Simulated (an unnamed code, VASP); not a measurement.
**Two plane-wave programs on Ti**

```
Ti
1.0
    -1.61638    1.61638    1.59177
     1.61638   -1.61638    1.59177
     1.61638    1.61638   -1.59177
Ti
1
Direct
  0.00000 0.00000 0.00000
```

Change from the starting cell: strain -0.015 along x and y, -0.030 along z, atoms carried along.

Alike in both runs: task single point; functional PBEsol; k mesh 20 × 20 × 20; occupations gaussian, width 0.15 eV; no spin polarisation.

```csv
,VASP,unnamed code
version,VASP 6.6.1,unnamed code
potentials or method,"VASP PAW PBE potentials, release 64 (Ti_sv)","scalar-relativistic, plane waves, PAW"
plane-wave cutoff (eV),520,420
valence electrons in the cell,12,12
```

|  | VASP | unnamed code | unnamed code less VASP |
| --- | --- | --- | --- |
| gap on the k mesh at the Fermi level (eV) | none | none | - |
| pressure (GPa) | -0.9 | -0.6 | +0.27 |
| traceless stress, the component that is largest in VASP (GPa) | -0.26 | -0.26 | 0.000 |

VASP's potentials were made for PBE, not for PBEsol. A gap of «none» marks a metal or a gap that the smearing closes.

Cost of the runs:

- unnamed code: 2 s of wall time on 1 thread of an AMD EPYC 9R45 (Zen 5), started by `dft run input.yaml --threads 1 --pin off --max-ram 2560MiB --backend cpu --events-out ev --progress --plain --runs-dir out`.

Each run was timed once on a host shared with other jobs, which can slow it. A run may also have computed things that aren't shown. The unnamed code was a development build.
